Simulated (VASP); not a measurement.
# Pt (Im-3m) in VASP: settings compared

Aim: see how the results for Pt move with the level of theory and the settings. Levels: LDA, PBEsol+D3(BJ), BLYP+D3(BJ). Tasks: single point.

Program: VASP 6.6.1. These are calculated values, not measurements. Logs are shortened: lines on timing, memory, paths and dates and some standing lists are left out, and cuts for length are marked.

### 1 The cell of the first run

The structure is cubic, space group Im-3m (No. 229). The conventional cell has a = 3.102 Å, b = 3.102 Å, c = 3.102 Å, α = 90.00°, β = 90.00°, γ = 90.00°. Within 3.5 Å of Pt (site symmetry m-3m) lie 14 Pt at 2.69 to 3.10 Å.

This isn't the form of Pt at room conditions, which is fcc.

### 2 Single point, LDA

Input file INCAR:

```
  PREC = Accurate
  ENCUT = 500
  EDIFF = 1E-6
  ISMEAR = -1
  SIGMA = 0.1
  LREAL = False
  LASPH = True
  NELM = 120
  ALGO = Normal
  ISIF = 2
  LWAVE = False
  LCHARG = False
  GGA = CA
  NBANDS = 11
  GGA_COMPAT = False
```

Input file KPOINTS:

```
Automatic mesh
0
Gamma
  13 13 13
```

Input file POSCAR:

```
Pt
1.0
   -1.5512407383      1.5512407383      1.5512407383
    1.5512407383     -1.5512407383      1.5512407383
    1.5512407383      1.5512407383     -1.5512407383
Pt
1
Direct
    0.0000000000      0.0000000000      0.0000000000
```

Potentials or basis: VASP PAW LDA potentials, release 64 (Pt).

On the command line:

```
> cat potpaw_LDA.64/Pt/POTCAR > POTCAR
> mpirun -np 1 vasp_std > vasp.out
```

OUTCAR:

```text
PREC = Accurate
   ENCUT = 500
   EDIFF = 1E-6
   ISMEAR = -1
   LREAL = False
   LASPH = True
   NELM = 120
   ISIF = 2
   GGA = CA

 ion  position               nearest neighbor table
   1  0.000  0.000  0.000-

  LATTYP: Found a body centered cubic cell.
 ALAT       =     3.1024814766

  Lattice vectors:

 A1 = (  -1.5512407383,   1.5512407383,   1.5512407383)
 A2 = (   1.5512407383,  -1.5512407383,   1.5512407383)
 A3 = (   1.5512407383,   1.5512407383,  -1.5512407383)

Analysis of symmetry for initial positions (statically):
=====================================================================
 Subroutine PRICEL returns:
 Original cell was already a primitive cell.

 Routine SETGRP: Setting up the symmetry group for a
 body centered cubic supercell.

 Subroutine GETGRP returns: Found 48 space group operations
 (whereof 48 operations were pure point group operations)
 out of a pool of 48 trial point group operations.

The static configuration has the point symmetry O_h .

Analysis of symmetry for dynamics (positions and initial velocities):
=====================================================================
 Subroutine PRICEL returns:
 Original cell was already a primitive cell.

 Routine SETGRP: Setting up the symmetry group for a
 body centered cubic supercell.

 Subroutine GETGRP returns: Found 48 space group operations
 (whereof 48 operations were pure point group operations)
 out of a pool of 48 trial point group operations.

The dynamic configuration has the point symmetry O_h .

 Subroutine INISYM returns: Found 48 space group operations
 (whereof 48 operations are pure point group operations),
 and found     1 'primitive' translations

----------------------------------------------------------------------------------------

                                     Primitive cell

  volume of cell :      14.9313

  direct lattice vectors                    reciprocal lattice vectors
    -1.551240738  1.551240738  1.551240738     0.000000000  0.322322634  0.322322634
     1.551240738 -1.551240738  1.551240738     0.322322634  0.000000000  0.322322634
     1.551240738  1.551240738 -1.551240738     0.322322634  0.322322634  0.000000000

  length of vectors
[... 81 lines left out ...]
   LREAL  =      F    real-space projection
   EDIFFG = 0.1E-04   stopping-criterion for IOM
   NSW    =      0    number of steps for IOM
   IBRION =     -1    ionic relax: 0-MD 1-quasi-New 2-CG
   NFREE  =      0    steps in history (QN), initial steepest desc. (CG)
   ISIF   =      2    stress and relaxation
   ISYM   =      2    0-nonsym 1-usesym 2-fastsym
   POTIM  = 0.5000    time-step for ionic-motion
   TEBEG  =    0.0;   TEEND  =   0.0 temperature during run
   PSTRESS=    0.0 pullay stress
   NELECT =      10.0000    total number of electrons
   NUPDOWN=      -1.0000    fix difference up-down
   EMIN   =  10.00;   EMAX   =-10.00  energy-range for DOS
   EFERMI =   0.00;   METHOD = LEGACY
   ISMEAR =    -1;   SIGMA  =   0.10  broadening in eV -4-tet -1-fermi 0-gaus
   EFERMI_NEDOS =   21; number of points for ismear=-14 and -15
   IALGO  =     38    algorithm
   IMIX   =      4    mixing-type and parameters
     AMIX     =   0.40;   BMIX     =  1.00
     AMIX_MAG =   1.60;   BMIX_MAG =  1.00
  volume/ion in A,a.u.               =      14.93       100.76
  Fermi-wavevector in a.u.,A,eV,Ry     =   1.432327  2.706706 27.913192  2.051562
  Thomas-Fermi vector in A             =   2.551967
   LORBIT       =      0    0 simple, 1 ext, 2 COOP (PROOUT), +10 PAW based schemes
   GGA     = CA    functional components
   LHFCALC =     F    Hartree Fock is set to
   AEXX    =    0.0000 exact exchange contribution
   IVDW    =     0    specifies the selected vdW correction
   LEPSILON=     F    determine dielectric tensor
   LRPA    =     F    only Hartree local field effects (RPA)
 non-spin polarized calculation
  energy-cutoff  :      500.00
  volume of cell :       14.93
 maximum number of plane-waves:       388
   NGX =  9   NGY =  9   NGZ =  9

 number of electron      10.0000000 magnetization

 Free energy of the ion-electron system (eV)
  ---------------------------------------------------
  ext. energy  EPLUGINS =         0.00000000
  ---------------------------------------------------
  free energy    TOTEN  =        -7.39838700 eV

  energy without entropy =       -7.36351156  energy(sigma->0) =       -7.38094928

 E-fermi :  11.1537     XC(G=0): -13.7409

 val. band max:       11.1106576151   @ k =  -0.3846  -0.4615   0.1538
 cond. band min:      11.1569636582   @ k =  -0.3846  -0.4615   0.2308
 fundamental gap:      0.0463060431
 Fermi energy:        11.1536964309

 k-point     1 :       0.0000    0.0000    0.0000
  band No.  band energies     occupation
      1       0.9867      2.00000
      2       7.2756      2.00000
      3       7.2756      2.00000
      4       7.2756      2.00000
      5      10.0335      1.99997
      6      10.0335      1.99997
      7      28.1415      0.00000
      8      28.1415      0.00000
      9      28.1415      0.00000
     10      38.9719      0.00000
     11      38.9719      0.00000
[... 309 lines left out ...]
 k-point    24 :       0.2308    0.0769    0.0769
  band No.  band energies     occupation
      1       4.2193      2.00000
      2       6.1152      2.00000
      3       6.9794      2.00000
      4       9.7715      2.00000
      5      10.2123      1.99984
      6      11.3365      0.27689
      7      23.6395      0.00000
      8      26.1705      0.00000
      9      28.0226      0.00000
     10      32.0871      0.00000
     11      38.1389      0.00000

 [... further k-points ...]

------------------------ aborting loop because EDIFF is reached ----------------------------------------

  FORCE on cell =-STRESS in cart. coord.  units (eV):
  Direction    XX          YY          ZZ          XY          YZ          ZX
  --------------------------------------------------------------------------------------
  -------------------------------------------------------------------------------------
  Total        0.0743191      0.0743191      0.0743191     -0.0000000     -0.0000000      0.0000000
  in kB        7.9746851      7.9746851      7.9746851     -0.0000000     -0.0000000      0.0000000
  external PRESSURE =       7.9746851 kB  Pullay stress =       0.0000000 kB

 VOLUME and BASIS-vectors are now :
 -----------------------------------------------------------------------------
  energy-cutoff  :      500.00
  volume of cell :       14.93
      direct lattice vectors                 reciprocal lattice vectors
    -1.551240738  1.551240738  1.551240738     0.000000000  0.322322634  0.322322634
     1.551240738 -1.551240738  1.551240738     0.322322634  0.000000000  0.322322634
     1.551240738  1.551240738 -1.551240738     0.322322634  0.322322634  0.000000000

 POSITION                                       TOTAL-FORCE (eV/Angst)
 -----------------------------------------------------------------------------------
      0.00000      0.00000      0.00000         0.000000      0.000000      0.000000
 -----------------------------------------------------------------------------------
    total drift:                                0.000000     -0.000000      0.000000

  FREE ENERGIE OF THE ION-ELECTRON SYSTEM (eV)
  ---------------------------------------------------
  free  energy   TOTEN  =        -7.3983870043 eV

  energy  without entropy=       -7.3635115607  energy(sigma->0) =       -7.38094928
```

It took 16 s on 1 thread of AMD EPYC 7R13, shared host; peak memory 0.13 GiB.

What came out:

- Free energy: -7.3984 eV
- Pressure: 0.8 GPa
- Band gap on the k mesh: zero (bands 5 and 6 overlap by 2.27 eV)

Caveat: spin-orbit coupling is left out, which moves the levels of the heavy elements.

### 3 Single point, PBEsol+D3(BJ)

This run uses another cell than the first one, of 14.80 Å³/atom.

Input file INCAR:

```
SYSTEM = Pt
PREC     = Accurate       ! precision mode
ENCUT    = 500            ! plane-wave cutoff, eV
EDIFF    = 1E-6           ! SCF threshold, eV
ISMEAR   = -1             ! smearing method
SIGMA    = 0.1            ! smearing width, eV
LREAL    = .FALSE.        ! projectors in reciprocal space
LASPH    = .TRUE.         ! aspherical terms in the spheres
NELM     = 120            ! most SCF steps
ALGO     = Normal         ! electronic algorithm
ISIF     = 2              ! what is computed and relaxed
LWAVE    = .FALSE.        ! write WAVECAR
LCHARG   = .TRUE.         ! write CHGCAR
GGA      = PS             ! functional
IVDW     = 12             ! dispersion correction
LELF     = .TRUE.         ! ELF
LVHAR    = .TRUE.       
NBANDS   = 11             ! bands
GGA_COMPAT= .FALSE.
```

Input file KPOINTS:

```
Automatic mesh
0
G
  13 13 13
  0 0 0
```

Input file POSCAR:

```
Pt
1.0
   -1.5466218396      1.5466218396      1.5466218396
    1.5466218396     -1.5466218396      1.5466218396
    1.5466218396      1.5466218396     -1.5466218396
Pt
1
Direct
    0.0000000000      0.0000000000      0.0000000000
```

Potentials or basis: VASP PAW PBE potentials, release 64 (Pt).

On the command line:

```
> cat potpaw_PBE.64/Pt/POTCAR > POTCAR
> mpirun -np 1 vasp_std > vasp.out
```

Wall time 14 s (1 thread of AMD EPYC 7R13, shared host); peak memory 0.14 GiB.

It converged, with:

```
Free energy                : -7.6155 eV
Pressure                   : -0.3 GPa
Band gap on the k mesh     : zero (bands 5 and 6 overlap by 2.32 eV)
Dispersion energy per atom : -0.764 eV
```

Levels at points of the mesh, in eV from the Fermi level:
| k point | band 1 | band 2 | band 3 | band 4 | band 5 | band 6 | band 7 | band 8 | band 9 | band 10 |
| --- | --- | --- | --- | --- | --- | --- | --- | --- | --- | --- |
| (0.00, 0.00, 0.00) | -10.31 | -3.91 | -3.91 | -3.91 | -1.15 | -1.15 | 17.00 | 17.00 | 17.00 | 27.85 |

Caveat: the PAW data sets were made with another functional, which shifts forces and pressure a little; spin-orbit coupling is left out, which moves the levels of the heavy elements.

### 4 Single point, BLYP+D3(BJ)

This run uses another cell than the first one, of 15.56 Å³/atom.

Input file INCAR:

```
  PREC = Accurate
  ENCUT = 500
  EDIFF = 1E-6
  ISMEAR = -1
  SIGMA = 0.1
  LREAL = False
  LASPH = True
  NELM = 120
  ALGO = Normal
  ISIF = 2
  LWAVE = False
  LCHARG = True
  GGA = B5
  ALDAX = 1.0
  AGGAX = 1.0
  AGGAC = 1.0
  ALDAC = 0.0
  IVDW = 12
  VDW_S6 = 1.0
  VDW_S8 = 2.6996
  VDW_A1 = 0.4298
  VDW_A2 = 4.2359
  LELF = True
  LVHAR = True
  NBANDS = 11
  GGA_COMPAT = False
```

Input file KPOINTS:

```
regular mesh
0
Gamma
  13 13 13
```

Input file POSCAR:

```
Pt
1.0
   -1.5727936618      1.5727936618      1.5727936618
    1.5727936618     -1.5727936618      1.5727936618
    1.5727936618      1.5727936618     -1.5727936618
Pt
1
Direct
    0.0000000000      0.0000000000      0.0000000000
```

Potentials or basis: VASP PAW PBE potentials, release 64 (Pt).

On the command line:

```
> cat potpaw_PBE.64/Pt/POTCAR > POTCAR
> mpirun -np 1 vasp_std > vasp.out
```

OUTCAR:

```text
PREC = Accurate
   ENCUT = 500
   EDIFF = 1E-6
   ISMEAR = -1
   LREAL = False
   LASPH = True
   NELM = 120
   ISIF = 2
   GGA = B5
   IVDW = 12
 IVDW          = 12

 ion  position               nearest neighbor table
   1  0.000  0.000  0.000-

  LATTYP: Found a body centered cubic cell.
 ALAT       =     3.1455873236

  Lattice vectors:

[... 513 lines left out ...]
      6      11.3235      0.24910
      7      23.3465      0.00000
      8      26.2307      0.00000
      9      27.7023      0.00000
     10      32.1615      0.00000
     11      37.7032      0.00000

 [... further k-points ...]

------------------------ aborting loop because EDIFF is reached ----------------------------------------

 Edisp (eV)   -1.75283

 E8    (eV) :    -1.3169

  FORCE on cell =-STRESS in cart. coord.  units (eV):
  Direction    XX          YY          ZZ          XY          YZ          ZX
  --------------------------------------------------------------------------------------
  -------------------------------------------------------------------------------------
  Total       0.13659     0.13659     0.13659     0.00000    -0.00000     0.00000
  in kB      14.06249    14.06249    14.06249     0.00000    -0.00000     0.00000
  external pressure =       14.06 kB  Pullay stress =        0.00 kB

 VOLUME and BASIS-vectors are now :
 -----------------------------------------------------------------------------
  energy-cutoff  :      500.00
  volume of cell :       15.56
      direct lattice vectors                 reciprocal lattice vectors
    -1.572793662  1.572793662  1.572793662     0.000000000  0.317905655  0.317905655
     1.572793662 -1.572793662  1.572793662     0.317905655  0.000000000  0.317905655
     1.572793662  1.572793662 -1.572793662     0.317905655  0.317905655  0.000000000

 POSITION                                       TOTAL-FORCE (eV/Angst)
 -----------------------------------------------------------------------------------
      0.00000      0.00000      0.00000         0.000000     -0.000000      0.000000
 -----------------------------------------------------------------------------------
    total drift:                                0.000000      0.000000      0.000000

  FREE ENERGIE OF THE ION-ELECTRON SYSTEM (eV)
  ---------------------------------------------------
  free  energy   TOTEN  =        -6.6167281896 eV

  energy  without entropy=       -6.5806462627  energy(sigma->0) =       -6.59868723
```

Wall time 18 s (1 thread of AMD EPYC 7R13, shared host); peak memory 0.14 GiB.

Results:

| Item | Value |
| --- | --- |
| Free energy | -6.6167 eV |
| Pressure | 1.4 GPa |
| Band gap on the k mesh | zero (bands 5 and 6 overlap by 2.14 eV) |
| Dispersion energy per atom | -1.753 eV |

Caveat: the dispersion term is far too large for a dense solid, which distorts pressure and volume; the PAW data sets were made with another functional, which shifts forces and pressure a little; spin-orbit coupling is left out, which moves the levels of the heavy elements.

### 5 The runs side by side

| level | potentials or basis | cell | gap on the mesh (eV) | pressure (GPa) |
| --- | --- | --- | --- | --- |
| LDA | VASP PAW LDA potentials, release 64 (Pt) | a = 2.687 Å, angles 109.5°, 1 atom | none | 0.8 |
| PBEsol+D3(BJ) | VASP PAW PBE potentials, release 64 (Pt) | a = 2.679 Å, angles 109.5°, 1 atom | none | -0.3 |
| BLYP+D3(BJ) | VASP PAW PBE potentials, release 64 (Pt) | a = 2.724 Å, angles 109.5°, 1 atom | none | 1.4 |

Alike in all rows: task single point; no spin polarisation; k mesh 13 × 13 × 13; cutoff (eV) 500; smearing fermi-dirac 0.1 eV.

Caveats: spin-orbit coupling is left out, which moves the levels of the heavy elements; the PAW data sets were made with another functional, which shifts forces and pressure a little (at least some runs); the dispersion term is far too large for a dense solid, which distorts pressure and volume (at least some runs).

Absolute energies hang on the potentials; compare differences alone.

The gap in the log of VASP goes by the Fermi energy; the results here count the filled bands.